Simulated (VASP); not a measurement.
Write the native input for VASP 6.6.1 that does the following.

* Task: single point
* Functional: r2SCAN
* Potentials or basis: VASP PAW PBE potentials, release 64 (Pb_d)
* Cutoff: 520 eV
* k mesh: 9 × 9 × 9
* Occupations: fermi-dirac, width 0.05 eV
* Spin: non-collinear spin, zero start, spin-orbit coupling
* Starting moments: [[0.0, 0.0, 0.0]] μB
* Dipole correction: no
* Further INCAR settings: ALGO = Normal; EDIFF = 1e-06; NBANDS = 25

The system is Pb.

```
Pb
1.0
     0.01933    2.46287    2.45281
     2.50286   -0.00675    2.47889
     2.48132    2.46742    0.01479
Pb
1
Direct
  0.00000 0.00000 0.00000
```

The input as run:

POSCAR

```
Pb
1.0
    0.0193336300      2.4628699300      2.4528113600
    2.5028571400     -0.0067465600      2.4788915500
    2.4813249000      2.4674178800      0.0147856800
Pb
1
Direct
    0.0000000000      0.0000000000      0.0000000000
```

INCAR.step1

```
SYSTEM = Pb
ALGO = Normal ; EDIFF = 1E-4
ENCUT = 520 ; GGA = PE
GGA_COMPAT = .FALSE. ; ISMEAR = -1
KPAR = 4 ; LASPH = .TRUE.
LCHARG = .FALSE. ; LNONCOLLINEAR = .TRUE.
LREAL = .FALSE. ; LSORBIT = .TRUE.
LWAVE = .TRUE. ; MAGMOM = 0 0 0
NBANDS = 25 ; NELM = 150
PREC = Accurate ; SIGMA = 0.05
```

INCAR.step2

```
SYSTEM = Pb
ALGO = Normal ; EDIFF = 1E-6
ENCUT = 520 ; GGA_COMPAT = .FALSE.
ISIF = 2 ; ISMEAR = -1
ISTART = 1 ; KPAR = 4
LASPH = .TRUE. ; LCHARG = .FALSE.
LMIXTAU = .TRUE. ; LNONCOLLINEAR = .TRUE.
LORBIT = 11 ; LORBMOM = .TRUE.
LREAL = .FALSE. ; LSORBIT = .TRUE.
LWAVE = .FALSE. ; MAGMOM = 0 0 0
METAGGA = R2SCAN ; NBANDS = 25
NELM = 150 ; PREC = Accurate
SIGMA = 0.05
```

KPOINTS

```
k-points
0
G
  9 9 9
  0 0 0
```

Potentials or basis: VASP PAW PBE potentials, release 64 (Pb_d).

Command:

```console
$ cat potpaw_PBE.64/Pb_d/POTCAR > POTCAR
$ cp INCAR.step1 INCAR
$ mpirun -np 4 vasp_ncl > vasp.out
$ cp INCAR.step2 INCAR
$ mpirun -np 4 vasp_ncl > vasp.out
```

It gave:

```
Pressure                                              : 1.6 GPa
Net moment                                            : 0.00 μB per cell
Valence electrons inside the program's atomic spheres : Pb 11.96
```

Caveat: the PAW data sets were made with another functional, which shifts forces and pressure a little.

Run time: 33 min on 4 MPI ranks on Oxide Virtual Turin-like Processor, with other jobs on the host, peak memory 0.54 GiB a rank.
